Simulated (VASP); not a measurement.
# AlAs (F-43m) in VASP: settings compared

The runs below take AlAs through single point, with PBEsol, r2SCAN.

All numbers are computed with VASP 6.6.1; they aren't measurements. Logs are shortened: lines on timing, memory, paths and dates and some standing lists are left out, and cuts for length are marked.

**1. The cell of the first run**

Symmetry: F-43m, No. 216, cubic system. The conventional cell has a = 5.678 Å, b = 5.678 Å, c = 5.678 Å, α = 90.00°, β = 90.00°, γ = 90.00°. Al (site symmetry -43m) has 4 As at 2.46 Å within 3.2 Å. As (site symmetry -43m) has 4 Al at 2.46 Å within 3.2 Å.

**2. Single point, PBEsol**

INCAR

```
SYSTEM = AlAs
PREC = Accurate ; ENCUT = 500
EDIFF = 1E-6 ; ISMEAR = 0
SIGMA = 0.01 ; LREAL = .FALSE.
LASPH = .TRUE. ; NELM = 120
ALGO = Normal ; ISIF = 2
LWAVE = .FALSE. ; LCHARG = .TRUE.
GGA = PS ; LELF = .TRUE.
LVHAR = .TRUE. ; NBANDS = 11
GGA_COMPAT = .FALSE.
```

KPOINTS

```
Automatic mesh
0
G
  6 6 6
  0 0 0
```

POSCAR

```
AlAs
1.0
    0.0000000000      2.8389251757      2.8389251757
    2.8389251757      0.0000000000      2.8389251757
    2.8389251757      2.8389251757      0.0000000000
Al As
1 1
Direct
    0.0000000000      0.0000000000      0.0000000000
    0.2500000000      0.2500000000      0.2500000000
```

Potentials or basis: VASP PAW PBE potentials, release 64 (Al, As).

Started as:

```
$ cat potpaw_PBE.64/Al/POTCAR potpaw_PBE.64/As/POTCAR > POTCAR
$ mpirun -np 1 vasp_std > vasp.out
```

OUTCAR:

```text
SYSTEM = AlAs
   PREC = Accurate
   ENCUT = 500
   EDIFF = 1E-6
   ISMEAR = 0
   LREAL = .FALSE.
   LASPH = .TRUE.
   NELM = 120
   ISIF = 2
   GGA = PS

 ion  position               nearest neighbor table
   1  0.000  0.000  0.000-   2 2.46   2 2.46   2 2.46   2 2.46
   2  0.250  0.250  0.250-   1 2.46   1 2.46   1 2.46   1 2.46

  LATTYP: Found a face centered cubic cell.
 ALAT       =     5.6778503514

  Lattice vectors:

 A1 = (   0.0000000000,   2.8389251757,   2.8389251757)
 A2 = (   2.8389251757,   0.0000000000,   2.8389251757)
 A3 = (   2.8389251757,   2.8389251757,   0.0000000000)

Analysis of symmetry for initial positions (statically):
=====================================================================
 Subroutine PRICEL returns:
 Original cell was already a primitive cell.

 Routine SETGRP: Setting up the symmetry group for a
 face centered cubic supercell.

 Subroutine GETGRP returns: Found 24 space group operations
 (whereof 24 operations were pure point group operations)
 out of a pool of 48 trial point group operations.

The static configuration has the point symmetry T_d .

Analysis of symmetry for dynamics (positions and initial velocities):
=====================================================================
 Subroutine PRICEL returns:
 Original cell was already a primitive cell.

 Routine SETGRP: Setting up the symmetry group for a
 face centered cubic supercell.

 Subroutine GETGRP returns: Found 24 space group operations
 (whereof 24 operations were pure point group operations)
 out of a pool of 48 trial point group operations.

The dynamic configuration has the point symmetry T_d .

 Subroutine INISYM returns: Found 24 space group operations
 (whereof 24 operations are pure point group operations),
 and found     1 'primitive' translations

----------------------------------------------------------------------------------------

                                     Primitive cell

  volume of cell :      45.7606

  direct lattice vectors                    reciprocal lattice vectors
     0.000000000  2.838925176  2.838925176    -0.176122993  0.176122993  0.176122993
     2.838925176  0.000000000  2.838925176     0.176122993 -0.176122993  0.176122993
     2.838925176  2.838925176  0.000000000     0.176122993  0.176122993 -0.176122993

  length of vectors
     4.014846486  4.014846486  4.014846486     0.305053973  0.305053973  0.305053973

  position of ions in fractional coordinates (direct lattice)
     0.000000000  0.000000000  0.000000000
     0.250000000  0.250000000  0.250000000

  ion indices of the primitive-cell ions
   primitive index   ion index
                 1           1
                 2           2

----------------------------------------------------------------------------------------

 KPOINTS: Automatic mesh

Automatic generation of k-mesh.
 Grid dimensions read from file:
 generate k-points for:    6    6    6

 Generating k-lattice:

  Cartesian coordinates                     Fractional coordinates (reciprocal lattice)
    -0.029353832  0.029353832  0.029353832     0.166666667  0.000000000  0.000000000
     0.029353832 -0.029353832  0.029353832     0.000000000  0.166666667  0.000000000
     0.029353832  0.029353832 -0.029353832     0.000000000  0.000000000  0.166666667

  Length of vectors
     0.050842329  0.050842329  0.050842329

  Shift w.r.t. Gamma in fractional coordinates (k-lattice)
     0.000000000  0.000000000  0.000000000

 Subroutine IBZKPT returns following result:
 ===========================================

 Found     16 irreducible k-points:

 Following reciprocal coordinates:
            Coordinates               Weight
  0.000000  0.000000  0.000000      1.000000
  0.166667  0.000000  0.000000      8.000000
  0.333333  0.000000  0.000000      8.000000
  0.500000  0.000000  0.000000      4.000000
  0.166667  0.166667  0.000000      6.000000
  0.333333  0.166667  0.000000     24.000000
[... 8 lines left out ...]
 -0.333333  0.333333  0.166667     24.000000
 -0.333333  0.500000  0.166667     12.000000
   k-points           NKPTS =     16   k-points in BZ     NKDIM =     16   number of bands    NBANDS=     11
   number of dos      NEDOS =    301   number of ions     NIONS =      2
   total plane-waves  NPLWV =  27000
   dimension x,y,z NGX =    30 NGY =   30 NGZ =   30
   dimension x,y,z NGXF=    60 NGYF=   60 NGZF=   60
   ions per type =               1   1
   NGX,Y,Z   is equivalent  to a cutoff of  12.42, 12.42, 12.42 a.u.
   NGXF,Y,Z  is equivalent  to a cutoff of  24.84, 24.84, 24.84 a.u.
 SYSTEM =  AlAs
   PREC   = accura    normal or accurate (medium, high low for compatibility)
   ISTART =      0    job   : 0-new  1-cont  2-samecut
   ICHARG =      2    charge: 1-file 2-atom 10-const
   ISPIN  =      1    spin polarized calculation?
   LNONCOLLINEAR =      F non collinear calculations
   LSORBIT =      F    spin-orbit coupling
   LASPH  =      T    aspherical Exc in radial PAW
   ENCUT  =  500.0 eV  36.75 Ry    6.06 a.u.   7.32  7.32  7.32*2*pi/ulx,y,z
   NELM   =    120;   NELMIN=  2; NELMDL= -5     # of ELM steps
   EDIFF  = 0.1E-05   stopping-criterion for ELM
   LREAL  =      F    real-space projection
   EDIFFG = 0.1E-04   stopping-criterion for IOM
   NSW    =      0    number of steps for IOM
   IBRION =     -1    ionic relax: 0-MD 1-quasi-New 2-CG
   NFREE  =      0    steps in history (QN), initial steepest desc. (CG)
   ISIF   =      2    stress and relaxation
   ISYM   =      2    0-nonsym 1-usesym 2-fastsym
   POTIM  = 0.5000    time-step for ionic-motion
   TEBEG  =    0.0;   TEEND  =   0.0 temperature during run
   PSTRESS=    0.0 pullay stress
   NELECT =       8.0000    total number of electrons
   NUPDOWN=      -1.0000    fix difference up-down
   EMIN   =  10.00;   EMAX   =-10.00  energy-range for DOS
   EFERMI =   0.00;   METHOD = LEGACY
   ISMEAR =     0;   SIGMA  =   0.01  broadening in eV -4-tet -1-fermi 0-gaus
   EFERMI_NEDOS =   21; number of points for ismear=-14 and -15
   IALGO  =     38    algorithm
   IMIX   =      4    mixing-type and parameters
     AMIX     =   0.40;   BMIX     =  1.00
     AMIX_MAG =   1.60;   BMIX_MAG =  1.00
  volume/ion in A,a.u.               =      22.88       154.40
  Fermi-wavevector in a.u.,A,eV,Ry     =   0.915393  1.729842 11.400923  0.837944
  Thomas-Fermi vector in A             =   2.040129
   LORBIT       =      0    0 simple, 1 ext, 2 COOP (PROOUT), +10 PAW based schemes
   GGA     = PS    functional components
   LHFCALC =     F    Hartree Fock is set to
   AEXX    =    0.0000 exact exchange contribution
   IVDW    =     0    specifies the selected vdW correction
   LEPSILON=     F    determine dielectric tensor
   LRPA    =     F    only Hartree local field effects (RPA)
 non-spin polarized calculation
 Gauss-broadening in eV      SIGMA  =   0.01
  energy-cutoff  :      500.00
  volume of cell :       45.76
 maximum number of plane-waves:      1211
 NGX is ok and might be reduce to    30
   NGX = 15   NGY = 15   NGZ = 15

 number of electron       7.9999999 magnetization

 Free energy of the ion-electron system (eV)
  ---------------------------------------------------
  ext. energy  EPLUGINS =         0.00000000
  ---------------------------------------------------
  free energy    TOTEN  =       -10.05364758 eV

  energy without entropy =      -10.05364758  energy(sigma->0) =      -10.05364758

 E-fermi :   3.8453     XC(G=0):  -9.1587

 val. band max:        3.7314590257   @ k =   0.0000   0.0000   0.0000
 cond. band min:       5.0616287205   @ k =   0.5000   0.5000   0.0000
 fundamental gap:      1.3301696948
 Fermi energy:         3.8452678415

 k-point     1 :       0.0000    0.0000    0.0000
  band No.  band energies     occupation
      1      -8.1053      2.00000
      2       3.7315      2.00000
      3       3.7315      2.00000
      4       3.7315      2.00000
      5       5.6393      0.00000
      6       7.9749      0.00000
      7       7.9749      0.00000
      8       7.9749      0.00000
      9      12.3893      0.00000
     10      12.7002      0.00000
     11      12.7002      0.00000

 k-point     2 :       0.1667    0.0000    0.0000
  band No.  band energies     occupation
      1      -7.8392      2.00000
      2       1.6193      2.00000
      3       3.4696      2.00000
      4       3.4696      2.00000
      5       6.4512      0.00000
      6       8.4078      0.00000
      7       8.4078      0.00000
      8       8.8300      0.00000
      9      11.8939      0.00000
     10      11.8939      0.00000
     11      13.2731      0.00000

 k-point     3 :       0.3333    0.0000    0.0000
  band No.  band energies     occupation
      1      -7.1660      2.00000
      2      -0.7633      2.00000
      3       3.0717      2.00000
      4       3.0717      2.00000
      5       6.0025      0.00000
      6       8.5368      0.00000
      7       8.5368      0.00000
      8      11.0711      0.00000
      9      12.6981      0.00000
     10      12.6981      0.00000
     11      12.9098      0.00000

 k-point     4 :       0.5000    0.0000    0.0000
  band No.  band energies     occupation
      1      -6.6976      2.00000
      2      -1.8343      2.00000
      3       2.9113      2.00000
      4       2.9113      2.00000
      5       5.7761      0.00000
      6       8.3520      0.00000
      7       8.3520      0.00000
      8      11.2887      0.00000
      9      14.7180      0.00000
     10      15.1902      0.00000
     11      15.1902      0.00000
[... 127 lines left out ...]
 k-point    14 :       0.5000    0.3333    0.1667
  band No.  band energies     occupation
      1      -6.6456      2.00000
      2      -0.9020      2.00000
      3       1.0069      2.00000
      4       2.0833      2.00000
      5       7.3109      0.00000
      6       8.1986      0.00000
      7       8.7954      0.00000
      8      11.5678      0.00000
      9      12.8897      0.00000
     10      14.3184      0.00000
     11      16.5884      0.00000

 k-point    15 :      -0.3333    0.3333    0.1667
  band No.  band energies     occupation
      1      -6.2894      2.00000
      2      -1.3783      2.00000
      3       0.5523      2.00000
      4       1.7022      2.00000
      5       7.5759      0.00000
      6       8.2281      0.00000
      7      10.3516      0.00000
      8      11.0397      0.00000
      9      11.9906      0.00000
     10      15.0892      0.00000
     11      16.4107      0.00000

 k-point    16 :      -0.3333    0.5000    0.1667
  band No.  band energies     occupation
      1      -6.1310      2.00000
      2      -1.4437      2.00000
      3       0.7920      2.00000
      4       1.0364      2.00000
      5       6.8051      0.00000
      6       7.7690      0.00000
      7      10.7523      0.00000
      8      11.4633      0.00000
      9      14.1948      0.00000
     10      15.9517      0.00000
     11      16.1616      0.00000

------------------------ aborting loop because EDIFF is reached ----------------------------------------

  FORCE on cell =-STRESS in cart. coord.  units (eV):
  Direction    XX          YY          ZZ          XY          YZ          ZX
  --------------------------------------------------------------------------------------
  -------------------------------------------------------------------------------------
  Total        0.0467623      0.0467623      0.0467623      0.0000000      0.0000000     -0.0000000
  in kB        1.6372479      1.6372479      1.6372479      0.0000000      0.0000000     -0.0000000
  external PRESSURE =       1.6372479 kB  Pullay stress =       0.0000000 kB

 VOLUME and BASIS-vectors are now :
 -----------------------------------------------------------------------------
  energy-cutoff  :      500.00
  volume of cell :       45.76
      direct lattice vectors                 reciprocal lattice vectors
     0.000000000  2.838925176  2.838925176    -0.176122993  0.176122993  0.176122993
     2.838925176  0.000000000  2.838925176     0.176122993 -0.176122993  0.176122993
     2.838925176  2.838925176  0.000000000     0.176122993  0.176122993 -0.176122993

 POSITION                                       TOTAL-FORCE (eV/Angst)
 -----------------------------------------------------------------------------------
      0.00000      0.00000      0.00000        -0.000000     -0.000000     -0.000000
      1.41946      1.41946      1.41946         0.000000      0.000000      0.000000
 -----------------------------------------------------------------------------------
    total drift:                                0.000000      0.000000      0.000000

  FREE ENERGIE OF THE ION-ELECTRON SYSTEM (eV)
  ---------------------------------------------------
  free  energy   TOTEN  =       -10.0536475811 eV

  energy  without entropy=      -10.0536475811  energy(sigma->0) =      -10.05364758
```

Wall time 4.8 s (1 thread of Intel Xeon 6975P-C (Granite Rapids), shared host); peak memory 0.16 GiB.

What came out:

```
Free energy            : -10.0536 eV
Pressure               : 0.2 GPa
Band gap on the k mesh : 1.33 eV, indirect (least direct gap 1.91 eV)
```

Levels at points of the mesh, in eV from the valence-band top:
```
           k point  band 2  band 3  band 4  band 5  band 6  band 7
(0.00, 0.00, 0.00)    0.00    0.00    0.00    1.91    4.24    4.24
(0.50, 0.00, 0.00)   -5.57   -0.82   -0.82    2.04    4.62    4.62
(0.50, 0.50, 0.00)   -5.41   -2.17   -2.17    1.33    2.21   10.21
```

Caveat: the PAW data sets were made with another functional, which shifts forces and pressure a little. A k mesh can miss the band edges.

**3. Single point, r2SCAN**

POSCAR is that of step 2.

INCAR.step1

```
SYSTEM = AlAs
  PREC = Accurate
  ENCUT = 550
  ISMEAR = 0
  SIGMA = 0.01
  LREAL = .FALSE.
  LASPH = .TRUE.
  NELM = 120
  NBANDS = 11
  GGA = PE
  ALGO = Normal
  EDIFF = 1E-5
  LWAVE = .TRUE.
  LCHARG = .FALSE.
  GGA_COMPAT = .FALSE.
```

INCAR.step2

```
SYSTEM = AlAs
  PREC = Accurate
  ENCUT = 550
  EDIFF = 1E-6
  ISMEAR = 0
  SIGMA = 0.01
  LREAL = .FALSE.
  LASPH = .TRUE.
  NELM = 120
  ALGO = Normal
  ISIF = 2
  LWAVE = .FALSE.
  LCHARG = .FALSE.
  METAGGA = R2SCAN
  LMIXTAU = .TRUE.
  NBANDS = 11
  ISTART = 1
  GGA_COMPAT = .FALSE.
```

KPOINTS

```
Automatic mesh
0
G
  4 4 4
  0 0 0
```

Potentials or basis: VASP PAW PBE potentials, release 64 (Al, As).

Started as:

```
$ cat potpaw_PBE.64/Al/POTCAR potpaw_PBE.64/As/POTCAR > POTCAR
$ cp INCAR.step1 INCAR
$ mpirun -np 1 vasp_std > vasp.out
$ cp INCAR.step2 INCAR
$ mpirun -np 1 vasp_std > vasp.out
```

OUTCAR:

```text
SYSTEM = AlAs
   PREC = Accurate
   ENCUT = 550
   EDIFF = 1E-6
   ISMEAR = 0
   LREAL = .FALSE.
   LASPH = .TRUE.
   NELM = 120
   ISIF = 2
   METAGGA = R2SCAN
   ISTART = 1

 ion  position               nearest neighbor table
   1  0.000  0.000  0.000-   2 2.46   2 2.46   2 2.46   2 2.46
   2  0.250  0.250  0.250-   1 2.46   1 2.46   1 2.46   1 2.46

  LATTYP: Found a face centered cubic cell.
 ALAT       =     5.6778503514

  Lattice vectors:

[... 279 lines left out ...]
     11      17.0507      0.00000

------------------------ aborting loop because EDIFF is reached ----------------------------------------

  FORCE on cell =-STRESS in cart. coord.  units (eV):
  Direction    XX          YY          ZZ          XY          YZ          ZX
  --------------------------------------------------------------------------------------
  -------------------------------------------------------------------------------------
  Total        0.0628804      0.0628804      0.0628804      0.0000000     -0.0000000      0.0000000
  in kB        2.2015775      2.2015775      2.2015775      0.0000000     -0.0000000      0.0000000
  external PRESSURE =       2.2015775 kB  Pullay stress =       0.0000000 kB

 VOLUME and BASIS-vectors are now :
 -----------------------------------------------------------------------------
  energy-cutoff  :      550.00
  volume of cell :       45.76
      direct lattice vectors                 reciprocal lattice vectors
     0.000000000  2.838925176  2.838925176    -0.176122993  0.176122993  0.176122993
     2.838925176  0.000000000  2.838925176     0.176122993 -0.176122993  0.176122993
     2.838925176  2.838925176  0.000000000     0.176122993  0.176122993 -0.176122993

 POSITION                                       TOTAL-FORCE (eV/Angst)
 -----------------------------------------------------------------------------------
      0.00000      0.00000      0.00000         0.000000      0.000000      0.000000
      1.41946      1.41946      1.41946        -0.000000     -0.000000     -0.000000
 -----------------------------------------------------------------------------------
    total drift:                                0.000000      0.000000      0.000000

  FREE ENERGIE OF THE ION-ELECTRON SYSTEM (eV)
  ---------------------------------------------------
  free  energy   TOTEN  =       -22.5941757418 eV

  energy  without entropy=      -22.5941757418  energy(sigma->0) =      -22.59417574
```

OSZICAR.step1:

```text
N       E                     dE             d eps       ncg     rms          rms(c)
DAV:   1     0.147585323357E+02    0.14759E+02   -0.32514E+03   176   0.567E+02
DAV:   2    -0.839931717267E+01   -0.23158E+02   -0.22521E+02   216   0.898E+01
DAV:   3    -0.949983479133E+01   -0.11005E+01   -0.10989E+01   222   0.199E+01
DAV:   4    -0.950924510573E+01   -0.94103E-02   -0.94092E-02   217   0.205E+00
DAV:   5    -0.950943718937E+01   -0.19208E-03   -0.19208E-03   205   0.294E-01    0.326E+00
DAV:   6    -0.929970767087E+01    0.20973E+00   -0.36181E-01   194   0.220E+00    0.189E+00
DAV:   7    -0.926331049025E+01    0.36397E-01   -0.18710E-01   191   0.172E+00    0.706E-01
DAV:   8    -0.926442465362E+01   -0.11142E-02   -0.13002E-02   185   0.542E-01    0.117E-01
DAV:   9    -0.926455915230E+01   -0.13450E-03   -0.44764E-04   220   0.121E-01    0.685E-02
DAV:  10    -0.926473039101E+01   -0.17124E-03   -0.22645E-04   191   0.792E-02    0.765E-03
DAV:  11    -0.926473586466E+01   -0.54737E-05   -0.24161E-05   211   0.218E-02
   1 F= -.92647359E+01 E0= -.92647359E+01  d E =-.362924E-32
```

It took 12 s on 1 thread of Intel Xeon 6975P-C (Granite Rapids), shared host; peak memory 0.18 GiB.

Results:

```yaml
Free_energy: -22.5942 eV
Pressure: 0.2 GPa
Band_gap_on_the_k_mesh: 1.78 eV, indirect (least direct gap 2.63 eV)
```

Caveat: the k points lie up to 0.48 Å⁻¹ apart; the PAW data sets were made with another functional, which shifts forces and pressure a little.
